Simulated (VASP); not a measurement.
A run of VASP 6.6.1:

File INCAR:

```
  PREC = Accurate
  ENCUT = 500
  EDIFF = 1E-6
  ISMEAR = 0
  SIGMA = 0.01
  LREAL = False
  LASPH = True
  NELM = 120
  ALGO = Normal
  ISIF = 2
  LWAVE = False
  LCHARG = True
  GGA = PE
  LELF = True
  LVHAR = True
  NBANDS = 11
  GGA_COMPAT = False
```

The input KPOINTS:

```
Automatic mesh
0
Gamma
  6 6 6
```

The input POSCAR:

```
AlP
1.0
    0.0000000000      2.7255000000      2.7255000000
    2.7255000000      0.0000000000      2.7255000000
    2.7255000000      2.7255000000      0.0000000000
Al P
1 1
Direct
    0.0000000000      0.0000000000      0.0000000000
    0.2591726289      0.2591726289      0.2408273711
```

Potentials or basis: VASP PAW PBE potentials, release 64 (Al, P).

Command:

```console
$ cat potpaw_PBE.64/Al/POTCAR potpaw_PBE.64/P/POTCAR > POTCAR
$ mpirun -np 1 vasp_std > vasp.out
```

Hardware: 1 thread of Intel(R) Xeon(R) Platinum 8559C (Emerald Rapids), on a shared host.

Q: How long does it take, and how much memory?

A: Wall time 9.6 s on 1 thread of Intel(R) Xeon(R) Platinum 8559C (Emerald Rapids), with other jobs on the host, peak memory 0.16 GiB. Counts: scf iterations 12, k points 46.
